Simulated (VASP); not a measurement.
# Sb4Mo (C2/c) in VASP: single point with r2SCAN

Aim: the single point of Sb4Mo with r2SCAN.

Program: VASP 6.6.1. These are calculated values, not measurements. Logs are shortened: lines on timing, memory, paths and dates and some standing lists are left out, and cuts for length are marked.

## Step 1: The cell of the first run

It takes space group C2/c (No. 15, monoclinic). The conventional cell has a = 6.453 Å, b = 13.058 Å, c = 6.763 Å, α = 90.00°, β = 109.61°, γ = 90.00°. Mo (site symmetry 2) has 6 Sb at 2.67 to 2.78 Å within 3.5 Å. Sb (site symmetry 1) has 2 Mo at 2.67 to 2.78 Å and 3 Sb at 2.89 to 3.54 Å within 3.6 Å. Within 3.6 Å of Sb (site symmetry 1) lie 1 Mo at 2.75 Å and 4 Sb at 2.83 to 3.54 Å.

## Step 2: Single point, r2SCAN

POSCAR reads:

```
Sb4Mo
1.0
    6.4525264627      0.0000000000      0.1102070115
    3.2262632314     -6.5292192224      0.0551035058
    2.3785523103      0.0000000000     -6.3314172001
Mo Sb
2 8
Direct
    0.0531587252      0.8936825495      0.7500000000
    0.9468412748      0.1063174505      0.2500000000
    0.3473349446      0.8263063701      0.3351553292
    0.8263586853      0.8263063701      0.1648446708
    0.6526650554      0.1736936299      0.6648446708
    0.1736413147      0.1736936299      0.8351553292
    0.4747067613      0.5876407245      0.8029579046
    0.9376525143      0.5876407245      0.6970420954
    0.5252932387      0.4123592755      0.1970420954
    0.0623474857      0.4123592755      0.3029579046
```

INCAR.step1 reads:

```
SYSTEM = Sb4Mo
  PREC = Accurate
  ENCUT = 520
  ISMEAR = -1
  SIGMA = 0.1
  LREAL = .False.
  LASPH = .True.
  NELM = 100
  NBANDS = 45
  GGA = PE
  ALGO = Normal
  EDIFF = 1E-4
  LWAVE = .True.
  LCHARG = .False.
```

INCAR.step2 reads:

```
SYSTEM = Sb4Mo
  PREC = Accurate
  ENCUT = 520
  EDIFF = 1E-7
  ISMEAR = -1
  SIGMA = 0.1
  LREAL = .False.
  LASPH = .True.
  NELM = 100
  ALGO = Normal
  ISIF = 2
  LWAVE = .False.
  LCHARG = .False.
  METAGGA = R2SCAN
  LMIXTAU = .True.
  NBANDS = 45
  ISTART = 1
```

KPOINTS reads:

```
Automatic mesh
0
Gamma
  4 4 3
  0 0 0
```

Potentials or basis: VASP PAW PBE potentials, release 64 (Mo_sv, Sb).

Launch:

```
> cat potpaw_PBE.64/Mo_sv/POTCAR potpaw_PBE.64/Sb/POTCAR > POTCAR
> cp INCAR.step1 INCAR
> mpirun -np 1 vasp_std > vasp.out
> cp INCAR.step2 INCAR
> mpirun -np 1 vasp_std > vasp.out
```

OUTCAR:

```text
SYSTEM = Sb4Mo
   PREC = Accurate
   ENCUT = 520
   EDIFF = 1E-7
   ISMEAR = -1
   LREAL = .False.
   LASPH = .True.
   NELM = 100
   ISIF = 2
   METAGGA = R2SCAN
   ISTART = 1

 ion  position               nearest neighbor table
   1  0.053  0.894  0.750-   5 2.67   6 2.67   8 2.75   7 2.75   4 2.78   3 2.78
   2  0.947  0.106  0.250-   3 2.67   4 2.67  10 2.75   9 2.75   6 2.78   5 2.78
   3  0.347  0.826  0.335-   2 2.67   1 2.78   9 2.89   4 2.91   7 3.54
   4  0.826  0.826  0.165-   2 2.67   1 2.78  10 2.89   3 2.91   8 3.54
   5  0.653  0.174  0.665-   1 2.67   2 2.78   7 2.89   6 2.91   9 3.54
   6  0.174  0.174  0.835-   1 2.67   2 2.78   8 2.89   5 2.91  10 3.54
   7  0.475  0.588  0.803-   1 2.75   8 2.83   9 2.84   5 2.89   3 3.54   8 3.77
   8  0.938  0.588  0.697-   1 2.75   7 2.83  10 2.84   6 2.89   4 3.54   7 3.77
   9  0.525  0.412  0.197-   2 2.75  10 2.83   7 2.84   3 2.89   5 3.54  10 3.77
  10  0.062  0.412  0.303-   2 2.75   9 2.83   8 2.84   4 2.89   6 3.54   9 3.77

  LATTYP: Found a base centered monoclinic cell.
 ALAT       =     6.4534675437
 B/A-ratio  =     2.0234762717
 C/A-ratio  =     1.0480346061
 COS(beta)  =    -0.3356393948

  Lattice vectors:

 A1 = (  -3.2262632313,  -6.5292192224,  -0.0551035057)
 A2 = (  -3.2262632314,   6.5292192224,  -0.0551035058)
 A3 = (   2.3785523103,   0.0000000000,  -6.3314172001)

Analysis of symmetry for initial positions (statically):
=====================================================================
 Subroutine PRICEL returns:
 Original cell was already a primitive cell.

 Routine SETGRP: Setting up the symmetry group for a
 base centered monoclinic supercell.

 Subroutine GETGRP returns: Found  4 space group operations
 (whereof  2 operations were pure point group operations)
 out of a pool of  4 trial point group operations.

The static configuration has the point symmetry S_2 .
 The point group associated with its full space group is C_2h.

Analysis of symmetry for dynamics (positions and initial velocities):
=====================================================================
 Subroutine PRICEL returns:
 Original cell was already a primitive cell.

 Routine SETGRP: Setting up the symmetry group for a
 base centered monoclinic supercell.

 Subroutine GETGRP returns: Found  4 space group operations
 (whereof  2 operations were pure point group operations)
 out of a pool of  4 trial point group operations.

The dynamic configuration has the point symmetry S_2 .
 The point group associated with its full space group is C_2h.

 Subroutine INISYM returns: Found  4 space group operations
 (whereof  2 operations are pure point group operations),
 and found     1 'primitive' translations

----------------------------------------------------------------------------------------

                                     Primitive cell

  volume of cell :     268.4539

  direct lattice vectors                    reciprocal lattice vectors
     6.452526463  0.000000000  0.110207011     0.153989994  0.076578835  0.057850122
     3.226263231 -6.529219222  0.055103506     0.000000000 -0.153157670  0.000000000
     2.378552310  0.000000000 -6.331417200     0.002680407 -0.000000000 -0.156935561

  length of vectors
     6.453467544  7.283029211  6.763457315     0.181449367  0.153157670  0.156958450

  position of ions in fractional coordinates (direct lattice)
     0.053158725  0.893682549  0.750000000
     0.946841275  0.106317451  0.250000000
     0.347334945  0.826306370  0.335155329
     0.826358685  0.826306370  0.164844671
     0.652665055  0.173693630  0.664844671
     0.173641315  0.173693630  0.835155329
     0.474706761  0.587640724  0.802957905
     0.937652514  0.587640724  0.697042095
     0.525293239  0.412359276  0.197042095
     0.062347486  0.412359276  0.302957905

  ion indices of the primitive-cell ions
   primitive index   ion index
                 1           1
                 2           2
                 3           3
                 4           4
                 5           5
                 6           6
                 7           7
                 8           8
                 9           9
                10          10

----------------------------------------------------------------------------------------

 KPOINTS: Automatic mesh

Automatic generation of k-mesh.
 Grid dimensions read from file:
 generate k-points for:    4    4    3

 Generating k-lattice:

  Cartesian coordinates                     Fractional coordinates (reciprocal lattice)
     0.038497498  0.019144709  0.014462530     0.250000000 -0.000000000  0.000000000
     0.000000000 -0.038289417  0.000000000     0.000000000  0.250000000  0.000000000
     0.000893469 -0.000000000 -0.052311854     0.000000000  0.000000000  0.333333333

  Length of vectors
     0.045362342  0.038289417  0.052319483

  Shift w.r.t. Gamma in fractional coordinates (k-lattice)
     0.000000000  0.000000000  0.000000000

 Subroutine IBZKPT returns following result:
 ===========================================

 Found     17 irreducible k-points:

 Following reciprocal coordinates:
            Coordinates               Weight
  0.000000  0.000000  0.000000      1.000000
  0.250000 -0.000000  0.000000      4.000000
  0.500000 -0.000000  0.000000      2.000000
  0.000000  0.250000  0.000000      2.000000
  0.500000  0.250000  0.000000      2.000000
 -0.250000  0.250000  0.000000      4.000000
[... 9 lines left out ...]
  0.250000  0.500000  0.333333      4.000000
  0.500000 -0.250000  0.333333      2.000000
   k-points           NKPTS =     17   k-points in BZ     NKDIM =     17   number of bands    NBANDS=     45
   number of dos      NEDOS =    301   number of ions     NIONS =     10
   total plane-waves  NPLWV = 129600
   dimension x,y,z NGX =    48 NGY =   54 NGZ =   50
   dimension x,y,z NGXF=    96 NGYF=  108 NGZF=  100
   ions per type =               2   8
   NGX,Y,Z   is equivalent  to a cutoff of  12.37, 12.33, 12.29 a.u.
   NGXF,Y,Z  is equivalent  to a cutoff of  24.73, 24.65, 24.58 a.u.
 SYSTEM =  Sb4Mo
   PREC   = accura    normal or accurate (medium, high low for compatibility)
   ISTART =      1    job   : 0-new  1-cont  2-samecut
   ICHARG =      0    charge: 1-file 2-atom 10-const
   ISPIN  =      1    spin polarized calculation?
   LNONCOLLINEAR =      F non collinear calculations
   LSORBIT =      F    spin-orbit coupling
   LASPH  =      T    aspherical Exc in radial PAW
   ENCUT  =  520.0 eV  38.22 Ry    6.18 a.u.  12.00 13.54 12.58*2*pi/ulx,y,z
   NELM   =    100;   NELMIN=  2; NELMDL=  0     # of ELM steps
   EDIFF  = 0.1E-06   stopping-criterion for ELM
   LREAL  =      F    real-space projection
   EDIFFG = 0.1E-05   stopping-criterion for IOM
   NSW    =      0    number of steps for IOM
   IBRION =     -1    ionic relax: 0-MD 1-quasi-New 2-CG
   NFREE  =      0    steps in history (QN), initial steepest desc. (CG)
   ISIF   =      2    stress and relaxation
   ISYM   =      2    0-nonsym 1-usesym 2-fastsym
   POTIM  = 0.5000    time-step for ionic-motion
   TEBEG  =    0.0;   TEEND  =   0.0 temperature during run
   PSTRESS=    0.0 pullay stress
   NELECT =      68.0000    total number of electrons
   NUPDOWN=      -1.0000    fix difference up-down
   EMIN   =  10.00;   EMAX   =-10.00  energy-range for DOS
   EFERMI =   0.00;   METHOD = LEGACY
   ISMEAR =    -1;   SIGMA  =   0.10  broadening in eV -4-tet -1-fermi 0-gaus
   EFERMI_NEDOS =   21; number of points for ismear=-14 and -15
   IALGO  =     38    algorithm
   IMIX   =      4    mixing-type and parameters
     AMIX     =   0.40;   BMIX     =  1.00
     AMIX_MAG =   1.60;   BMIX_MAG =  1.00
  volume/ion in A,a.u.               =      26.85       181.16
  Fermi-wavevector in a.u.,A,eV,Ry     =   1.035829  1.957432 14.598248  1.072941
  Thomas-Fermi vector in A             =   2.170190
   LORBIT       =      0    0 simple, 1 ext, 2 COOP (PROOUT), +10 PAW based schemes
   METAGGA = R2SCAN    functional components
   LHFCALC =     F    Hartree Fock is set to
   AEXX    =    0.0000 exact exchange contribution
   IVDW    =     0    specifies the selected vdW correction
   LEPSILON=     F    determine dielectric tensor
   LRPA    =     F    only Hartree local field effects (RPA)
 non-spin polarized calculation
  energy-cutoff  :      520.00
  volume of cell :      268.45
 maximum number of plane-waves:      7247
   NGX = 23   NGY = 27   NGZ = 25

 number of electron      68.0000005 magnetization

 Free energy of the ion-electron system (eV)
  ---------------------------------------------------
  ext. energy  EPLUGINS =         0.00000000
  ---------------------------------------------------
  free energy    TOTEN  =      -256.44029292 eV

  energy without entropy =     -256.34218327  energy(sigma->0) =     -256.39123810

 E-fermi :   7.9242     XC(G=0): -10.5815

 val. band max:        7.9217900247   @ k =   0.0000   0.2500   0.0000
 cond. band min:       7.9550324195   @ k =   0.5000  -0.0000   0.0000
 fundamental gap:      0.0332423948
 Fermi energy:         7.9241708034

 k-point     1 :       0.0000    0.0000    0.0000
  band No.  band energies     occupation
      1     -54.7845      2.00000
      2     -54.7810      2.00000
      3     -28.3409      2.00000
      4     -28.2858      2.00000
      5     -28.1761      2.00000
      6     -28.1734      2.00000
[... 37 lines left out ...]
     44      11.1492      0.00000
     45      11.3434      0.00000

 k-point     2 :       0.2500   -0.0000    0.0000
  band No.  band energies     occupation
      1     -54.7845      2.00000
      2     -54.7810      2.00000
      3     -28.3409      2.00000
      4     -28.2858      2.00000
      5     -28.1761      2.00000
      6     -28.1735      2.00000
[... 37 lines left out ...]
     44      10.8600      0.00000
     45      11.0368      0.00000

 k-point     3 :       0.5000   -0.0000    0.0000
  band No.  band energies     occupation
      1     -54.7845      2.00000
      2     -54.7810      2.00000
      3     -28.3409      2.00000
      4     -28.2858      2.00000
      5     -28.1760      2.00000
      6     -28.1735      2.00000
[... 37 lines left out ...]
     44      10.5148      0.00000
     45      10.7814      0.00000

 k-point     4 :       0.0000    0.2500    0.0000
  band No.  band energies     occupation
      1     -54.7845      2.00000
      2     -54.7810      2.00000
      3     -28.3409      2.00000
      4     -28.2858      2.00000
      5     -28.1761      2.00000
      6     -28.1735      2.00000
[... 565 lines left out ...]
     44      11.0875      0.00000
     45      11.1940      0.00000

 k-point    16 :       0.2500    0.5000    0.3333
  band No.  band energies     occupation
      1     -54.7837      2.00000
      2     -54.7819      2.00000
      3     -28.3280      2.00000
      4     -28.3006      2.00000
      5     -28.1742      2.00000
      6     -28.1732      2.00000
[... 37 lines left out ...]
     44      10.7957      0.00000
     45      10.8847      0.00000

 k-point    17 :       0.5000   -0.2500    0.3333
  band No.  band energies     occupation
      1     -54.7837      2.00000
      2     -54.7819      2.00000
      3     -28.3280      2.00000
      4     -28.3006      2.00000
      5     -28.1742      2.00000
      6     -28.1732      2.00000
[... 37 lines left out ...]
     44      11.0046      0.00000
     45      11.0494      0.00000

------------------------ aborting loop because EDIFF is reached ----------------------------------------

  FORCE on cell =-STRESS in cart. coord.  units (eV):
  Direction    XX          YY          ZZ          XY          YZ          ZX
  --------------------------------------------------------------------------------------
  -------------------------------------------------------------------------------------
  Total        0.1859156      0.1888238      0.0949325     -0.0000000     -0.0000000      0.0596136
  in kB        1.1095753      1.1269321      0.5665729     -0.0000000     -0.0000000      0.3557836
  external PRESSURE =       0.9343601 kB  Pullay stress =       0.0000000 kB

 VOLUME and BASIS-vectors are now :
 -----------------------------------------------------------------------------
  energy-cutoff  :      520.00
  volume of cell :      268.45
      direct lattice vectors                 reciprocal lattice vectors
     6.452526463  0.000000000  0.110207011     0.153989994  0.076578835  0.057850122
     3.226263231 -6.529219222  0.055103506     0.000000000 -0.153157670  0.000000000
     2.378552310  0.000000000 -6.331417200     0.002680407 -0.000000000 -0.156935561

 POSITION                                       TOTAL-FORCE (eV/Angst)
 -----------------------------------------------------------------------------------
      5.01018     -5.83505     -4.69346        -0.000000      0.002226     -0.000000
      7.04716     -0.69417     -1.47265         0.000000     -0.002226      0.000000
      5.70425     -5.39514     -2.03820        -0.024885     -0.030170     -0.020129
      8.39007     -5.39514     -0.90710         0.024885     -0.030170      0.020129
      6.35309     -1.13408     -4.12791         0.024885      0.030170      0.020129
      3.66727     -1.13408     -5.25901        -0.024885      0.030170     -0.020129
      6.86882     -3.83684     -4.99916        -0.045473     -0.043304      0.011027
      9.60406     -3.83684     -4.27755         0.045473     -0.043304     -0.011027
      5.18852     -2.69238     -1.16694         0.045473      0.043304     -0.011027
      2.45328     -2.69238     -1.88856        -0.045473      0.043304      0.011027
 -----------------------------------------------------------------------------------
    total drift:                                0.000000      0.000000      0.000000

  FREE ENERGIE OF THE ION-ELECTRON SYSTEM (eV)
  ---------------------------------------------------
  free  energy   TOTEN  =      -256.4402929182 eV

  energy  without entropy=     -256.3421832739  energy(sigma->0) =     -256.39123810
```

It took 14 min on 1 thread of AMD EPYC 7R43 (Zen 3), shared host; peak memory 0.43 GiB.

What came out:

```yaml
Free_energy: -256.4403 eV
Pressure: 0.1 GPa
Largest_force: 0.064 eV/Å
Band_gap_on_the_k_mesh: zero (bands 34 and 35 overlap by 0.13 eV)
```

Forces on the atoms (eV/Å):
```
Mo   0.000  0.002  0.000
Mo   0.000 -0.002  0.000
Sb  -0.025 -0.030 -0.020
Sb   0.025 -0.030  0.020
Sb   0.025  0.030  0.020
Sb  -0.025  0.030 -0.020
Sb  -0.045 -0.043  0.011
Sb   0.045 -0.043 -0.011
Sb   0.045  0.043 -0.011
Sb  -0.045  0.043  0.011
```

Caveat: the PAW data sets were made with another functional, which shifts forces and pressure a little; spin-orbit coupling is left out, which moves the levels of the heavy elements.

The gap in the log of VASP goes by the Fermi energy; the results here count the filled bands.